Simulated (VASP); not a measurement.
# Zr4N3 in VASP: single point with PBE+D3(BJ)

Aim: the single point of Zr4N3 with PBE+D3(BJ).

Program: VASP 6.6.1. These are calculated values, not measurements. Logs are shortened: lines on timing, memory, paths and dates and some standing lists are left out, and cuts for length are marked.

### 1 The cell of the first run

The cell holds a slab with vacuum, 14 atoms: a = 6.435 Å, b = 6.435 Å, c = 20.796 Å, α = 90.00°, β = 90.00°, γ = 120.00°.

### 2 Single point, PBE+D3(BJ)

INCAR

```
PREC = Accurate ; ENCUT = 520
EDIFF = 1E-6 ; ISMEAR = 0
SIGMA = 0.1 ; LREAL = False
LASPH = True ; NELM = 120
ALGO = Normal ; ISIF = 2
LWAVE = False ; LCHARG = False
LDIPOL = True ; IDIPOL = 3
DIPOL = 0.5 0.5 0.283 ; GGA = PE
IVDW = 12 ; NBANDS = 76
GGA_COMPAT = False ; NELMDL = -8
```

KPOINTS

```
Automatic mesh
0
Gamma
  6 6 1
```

POSCAR

```
Zr4N3
1.0
    6.4348066837      0.0000000000      0.0000000000
   -3.2174033418      5.5727060565      0.0000000000
    0.0000000000      0.0000000000     20.7955027160
Zr N
8 6
Direct
    0.1666666667      0.3333333333      0.3123513196
    0.1666666667      0.8333333333      0.3123513196
    0.6666666667      0.3333333333      0.3123513196
    0.6666666667      0.8333333333      0.3123513196
    0.3333333333      0.1666666667      0.1923492812
    0.3333333333      0.6666666667      0.1923492812
    0.8333333333      0.1666666667      0.1923492812
    0.8333333333      0.6666666667      0.1923492812
    0.0000000000      0.0000000000      0.2523503004
    0.0000000000      0.5000000000      0.2523503004
    0.5000000000      0.0000000000      0.2523503004
    0.5000000000      0.5000000000      0.2523503004
    0.2500000000      0.6666666667      0.4421870845
    0.2500000000      0.6666666667      0.4950831368
```

Potentials or basis: VASP PAW PBE potentials, release 64 (Zr_sv, N).

Started as:

```
$ cat potpaw_PBE.64/Zr_sv/POTCAR potpaw_PBE.64/N/POTCAR > POTCAR
$ mpirun -np 1 vasp_std > vasp.out
```

OUTCAR:

```text
PREC = Accurate
   ENCUT = 520
   EDIFF = 1E-6
   ISMEAR = 0
   LREAL = False
   LASPH = True
   NELM = 120
   ISIF = 2
   GGA = PE
   IVDW = 12
   NELMDL = -8
 IVDW          = 12

 ion  position               nearest neighbor table
   1  0.167  0.333  0.312-   9 2.24  12 2.24  10 2.24   5 3.11   6 3.11   7 3.11   2 3.22   2 3.22
                             3 3.22   3 3.22   4 3.22   4 3.22
   2  0.167  0.833  0.312-  10 2.24  11 2.24   9 2.24   6 3.11   5 3.11   8 3.11   1 3.22   1 3.22
                             4 3.22   4 3.22   3 3.22   3 3.22
   3  0.667  0.333  0.312-  11 2.24  10 2.24  12 2.24   7 3.11   8 3.11   5 3.11   4 3.22   4 3.22
                             1 3.22   1 3.22   2 3.22   2 3.22
   4  0.667  0.833  0.312-  12 2.24   9 2.24  11 2.24   8 3.11   7 3.11   6 3.11   3 3.22   3 3.22
                             2 3.22   2 3.22   1 3.22   1 3.22
   5  0.333  0.167  0.192-  12 2.24   9 2.24  11 2.24   1 3.11   2 3.11   3 3.11   6 3.22   6 3.22
                             7 3.22   7 3.22   8 3.22   8 3.22
   6  0.333  0.667  0.192-  11 2.24  10 2.24  12 2.24   2 3.11   1 3.11   4 3.11   5 3.22   5 3.22
                             8 3.22   8 3.22   7 3.22   7 3.22
   7  0.833  0.167  0.192-  10 2.24  11 2.24   9 2.24   3 3.11   4 3.11   1 3.11   8 3.22   8 3.22
                             5 3.22   5 3.22   6 3.22   6 3.22
   8  0.833  0.667  0.192-   9 2.24  12 2.24  10 2.24   4 3.11   3 3.11   2 3.11   7 3.22   7 3.22
                             6 3.22   6 3.22   5 3.22   5 3.22
   9  0.000  0.000  0.252-   1 2.24   8 2.24   4 2.24   5 2.24   2 2.24   7 2.24
  10  0.000  0.500  0.252-   2 2.24   7 2.24   3 2.24   6 2.24   1 2.24   8 2.24
  11  0.500  0.000  0.252-   3 2.24   6 2.24   2 2.24   7 2.24   4 2.24   5 2.24
  12  0.500  0.500  0.252-   4 2.24   5 2.24   1 2.24   8 2.24   3 2.24   6 2.24
  13  0.250  0.667  0.442-  14 1.10
  14  0.250  0.667  0.495-  13 1.10

  LATTYP: Found a hexagonal cell.
 ALAT       =     6.4348066837
 C/A-ratio  =     3.2317214391

  Lattice vectors:

 A1 = (   6.4348066837,   0.0000000000,   0.0000000000)
 A2 = (  -3.2174033418,   5.5727060565,   0.0000000000)
 A3 = (   0.0000000000,   0.0000000000,  20.7955027160)

Analysis of symmetry for initial positions (statically):
=====================================================================
 Subroutine PRICEL returns:
 Original cell was already a primitive cell.

 Routine SETGRP: Setting up the symmetry group for a
 hexagonal supercell.

 Subroutine GETGRP returns: Found  1 space group operations
 (whereof  1 operations were pure point group operations)
 out of a pool of 24 trial point group operations.

The static configuration has the point symmetry C_1 .

Analysis of symmetry for dynamics (positions and initial velocities):
=====================================================================
 Subroutine PRICEL returns:
 Original cell was already a primitive cell.

 Routine SETGRP: Setting up the symmetry group for a
 hexagonal supercell.

 Subroutine GETGRP returns: Found  1 space group operations
 (whereof  1 operations were pure point group operations)
 out of a pool of 24 trial point group operations.

The dynamic configuration has the point symmetry C_1 .

 Subroutine INISYM returns: Found  1 space group operations
 (whereof  1 operations are pure point group operations),
 and found     1 'primitive' translations

----------------------------------------------------------------------------------------

                                     Primitive cell

  volume of cell :     745.7119

  direct lattice vectors                    reciprocal lattice vectors
     6.434806684  0.000000000  0.000000000     0.155404824  0.089723017  0.000000000
    -3.217403342  5.572706057  0.000000000     0.000000000  0.179446034  0.000000000
     0.000000000  0.000000000 20.795502716     0.000000000  0.000000000  0.048087320

  length of vectors
     6.434806684  6.434806684 20.795502716     0.179446034  0.179446034  0.048087320

  position of ions in fractional coordinates (direct lattice)
     0.166666667  0.333333333  0.312351320
     0.166666667  0.833333333  0.312351320
     0.666666667  0.333333333  0.312351320
     0.666666667  0.833333333  0.312351320
     0.333333333  0.166666667  0.192349281
     0.333333333  0.666666667  0.192349281
     0.833333333  0.166666667  0.192349281
[... 48 lines left out ...]

 Found     20 irreducible k-points:

 Following reciprocal coordinates:
            Coordinates               Weight
  0.000000  0.000000  0.000000      1.000000
  0.166667 -0.000000  0.000000      2.000000
  0.000000  0.166667  0.000000      2.000000
 -0.166667  0.166667  0.000000      2.000000
  0.333333  0.000000  0.000000      2.000000
  0.000000  0.333333  0.000000      2.000000
[... 12 lines left out ...]
  0.500000 -0.166667  0.000000      2.000000
  0.333333  0.333333  0.000000      2.000000
   k-points           NKPTS =     20   k-points in BZ     NKDIM =     20   number of bands    NBANDS=     76
   number of dos      NEDOS =    301   number of ions     NIONS =     14
   total plane-waves  NPLWV = 368640
   dimension x,y,z NGX =    48 NGY =   48 NGZ =  160
   dimension x,y,z NGXF=    96 NGYF=   96 NGZF=  320
   ions per type =               8   6
   NGX,Y,Z   is equivalent  to a cutoff of  12.40, 12.40, 12.79 a.u.
   NGXF,Y,Z  is equivalent  to a cutoff of  24.80, 24.80, 25.58 a.u.
 SYSTEM =  unknown system
   PREC   = accura    normal or accurate (medium, high low for compatibility)
   ISTART =      0    job   : 0-new  1-cont  2-samecut
   ICHARG =      2    charge: 1-file 2-atom 10-const
   ISPIN  =      1    spin polarized calculation?
   LNONCOLLINEAR =      F non collinear calculations
   LSORBIT =      F    spin-orbit coupling
   LASPH  =      T    aspherical Exc in radial PAW
   ENCUT  =  520.0 eV  38.22 Ry    6.18 a.u.  11.96 11.96 38.67*2*pi/ulx,y,z
   NELM   =    120;   NELMIN=  2; NELMDL= -8     # of ELM steps
   EDIFF  = 0.1E-05   stopping-criterion for ELM
   LREAL  =      F    real-space projection
   EDIFFG = 0.1E-04   stopping-criterion for IOM
   NSW    =      0    number of steps for IOM
   IBRION =     -1    ionic relax: 0-MD 1-quasi-New 2-CG
   NFREE  =      0    steps in history (QN), initial steepest desc. (CG)
   ISIF   =      2    stress and relaxation
   ISYM   =      2    0-nonsym 1-usesym 2-fastsym
   POTIM  = 0.5000    time-step for ionic-motion
   TEBEG  =    0.0;   TEEND  =   0.0 temperature during run
   PSTRESS=    0.0 pullay stress
   NELECT =     126.0000    total number of electrons
   NUPDOWN=      -1.0000    fix difference up-down
   EMIN   =  10.00;   EMAX   =-10.00  energy-range for DOS
   EFERMI =   0.00;   METHOD = LEGACY
   ISMEAR =     0;   SIGMA  =   0.10  broadening in eV -4-tet -1-fermi 0-gaus
   EFERMI_NEDOS =   21; number of points for ismear=-14 and -15
   IALGO  =     38    algorithm
   IMIX   =      4    mixing-type and parameters
     AMIX     =   0.40;   BMIX     =  1.00
     AMIX_MAG =   1.60;   BMIX_MAG =  1.00
  volume/ion in A,a.u.               =      53.27       359.45
  Fermi-wavevector in a.u.,A,eV,Ry     =   0.905054  1.710305 11.144850  0.819123
  Thomas-Fermi vector in A             =   2.028576
   LORBIT       =      0    0 simple, 1 ext, 2 COOP (PROOUT), +10 PAW based schemes
   GGA     = PE    functional components
   LHFCALC =     F    Hartree Fock is set to
   AEXX    =    0.0000 exact exchange contribution
   IVDW    =    12    specifies the selected vdW correction
   LEPSILON=     F    determine dielectric tensor
   LRPA    =     F    only Hartree local field effects (RPA)
 non-spin polarized calculation
 Gauss-broadening in eV      SIGMA  =   0.10
  energy-cutoff  :      520.00
  volume of cell :      745.71
 maximum number of plane-waves:     20130
   NGX = 23   NGY = 23   NGZ = 77

 dipolmoment           0.000000      0.000000      0.152436 electrons x Angstroem

 number of electron     126.0000013 magnetization

 dipolmoment           0.000000      0.000000     -0.053717 electrons x Angstroem

 Free energy of the ion-electron system (eV)
  ---------------------------------------------------
  ext. energy  EPLUGINS =         0.00000000
  ---------------------------------------------------
  free energy    TOTEN  =      -124.13554423 eV

  energy without entropy =     -124.04128214  energy(sigma->0) =     -124.08841318

 E-fermi :  -0.2198     XC(G=0):  -4.2856

 val. band max:       -0.2260988484   @ k =   0.0000   0.1667   0.0000
 cond. band min:      -0.2196735229   @ k =  -0.1667   0.3333   0.0000
 fundamental gap:      0.0064253255
 Fermi energy:        -0.2198423249

 k-point     1 :       0.0000    0.0000    0.0000
  band No.  band energies     occupation
      1     -49.4276      2.00000
      2     -49.3172      2.00000
      3     -49.3025      2.00000
      4     -49.2905      2.00000
      5     -49.2774      2.00000
      6     -49.2646      2.00000
[... 1549 lines left out ...]
     74       1.7026      0.00000
     75       1.9148      0.00000
 [bands above 75 left out]

------------------------ aborting loop because EDIFF is reached ----------------------------------------

 vacuum level on the upper side and lower side of the slab       (xc-potential included)        -0.274        -0.004

 Edisp (eV)   -3.41559

 E8    (eV) :    -1.6786

  FORCE on cell =-STRESS in cart. coord.  units (eV):
  Direction    XX          YY          ZZ          XY          YZ          ZX
  --------------------------------------------------------------------------------------
  -------------------------------------------------------------------------------------
  Total      -0.22079    -0.35866     3.16057     0.56146     0.25938    -0.58094
  in kB      -0.47437    -0.77058     6.79056     1.20632     0.55728    -1.24817
  external pressure =        1.85 kB  Pullay stress =        0.00 kB

 VOLUME and BASIS-vectors are now :
 -----------------------------------------------------------------------------
  energy-cutoff  :      520.00
  volume of cell :      745.71
      direct lattice vectors                 reciprocal lattice vectors
     6.434806684  0.000000000  0.000000000     0.155404824  0.089723017  0.000000000
    -3.217403342  5.572706057  0.000000000     0.000000000  0.179446034  0.000000000
     0.000000000  0.000000000 20.795502716     0.000000000  0.000000000  0.048087320

 POSITION                                       TOTAL-FORCE (eV/Angst)
 -----------------------------------------------------------------------------------
      0.00000      1.85757      6.49550         0.001593     -0.155104      0.106608
     -1.60870      4.64392      6.49550        -0.007259     -0.035984      0.528356
      3.21740      1.85757      6.49550        -0.054552     -0.008007     -0.038048
      1.60870      4.64392      6.49550         0.172680      0.098443     -0.013602
      1.60870      0.92878      4.00000         0.037969      0.027375     -0.017260
     -0.00000      3.71514      4.00000         0.020538     -0.015249     -0.069671
      4.82611      0.92878      4.00000        -0.031978      0.034786     -0.039707
      3.21740      3.71514      4.00000         0.010567     -0.042510     -0.013347
      0.00000      0.00000      5.24775         0.031496      0.002663      0.057243
     -1.60870      2.78635      5.24775        -0.003681     -0.035104     -0.082372
      3.21740      0.00000      5.24775         0.031129      0.001741     -0.087086
      1.60870      2.78635      5.24775         0.001505      0.009319     -0.101768
     -0.53623      3.71514      9.19550        -0.350161      0.184840     -3.329963
     -0.53623      3.71514     10.29550         0.140155     -0.067209      3.100616
 -----------------------------------------------------------------------------------
    total drift:                               -0.000010      0.000000     -0.000121

  FREE ENERGIE OF THE ION-ELECTRON SYSTEM (eV)
  ---------------------------------------------------
  free  energy   TOTEN  =      -127.5511324582 eV

  energy  without entropy=     -127.4568703708  energy(sigma->0) =     -127.50400141

 vacuum level on the upper side and lower side of the slab         3.862         4.139
```

It took 86 min on 1 thread of Intel Xeon 8259CL, shared host; peak memory 1.2 GiB.

Results:

- Free energy: -127.5511 eV
- Largest force: 3.353 eV/Å
- Band gap on the k mesh: zero (bands 63 and 64 overlap by 0.71 eV)
- Dispersion energy per atom: -0.244 eV

Forces in eV/Å, atoms in the order of the input:
```
Zr   0.002 -0.155  0.107
Zr  -0.007 -0.036  0.528
Zr  -0.055 -0.008 -0.038
Zr   0.173  0.098 -0.014
Zr   0.038  0.027 -0.017
Zr   0.021 -0.015 -0.070
Zr  -0.032  0.035 -0.040
Zr   0.011 -0.043 -0.013
N    0.031  0.003  0.057
N   -0.004 -0.035 -0.082
N    0.031  0.002 -0.087
N    0.002  0.009 -0.102
N   -0.350  0.185 -3.330
N    0.140 -0.067  3.101
```

Levels at points of the mesh, in eV from the Fermi level:
| k point | band 60 | band 61 | band 62 | band 63 | band 64 | band 65 | band 66 | band 67 | band 68 | band 69 |
| --- | --- | --- | --- | --- | --- | --- | --- | --- | --- | --- |
| (0.00, 0.00, 0.00) | 0.18 | 0.25 | 0.34 | 0.39 | 0.43 | 0.51 | 0.51 | 0.64 | 1.23 | 1.43 |
| (0.50, 0.00, 0.00) | -0.70 | -0.65 | -0.44 | -0.32 | -0.14 | -0.09 | 0.48 | 0.62 | 0.89 | 1.15 |
| (0.00, 0.50, 0.00) | -0.71 | -0.66 | -0.42 | -0.31 | -0.15 | -0.09 | 0.46 | 0.62 | 0.81 | 1.13 |
| (0.50, 0.50, 0.00) | -0.70 | -0.67 | -0.41 | -0.31 | -0.14 | -0.08 | 0.44 | 0.57 | 0.80 | 1.12 |

Caveat: the standard files for N, O and F lose accuracy on very short bonds.
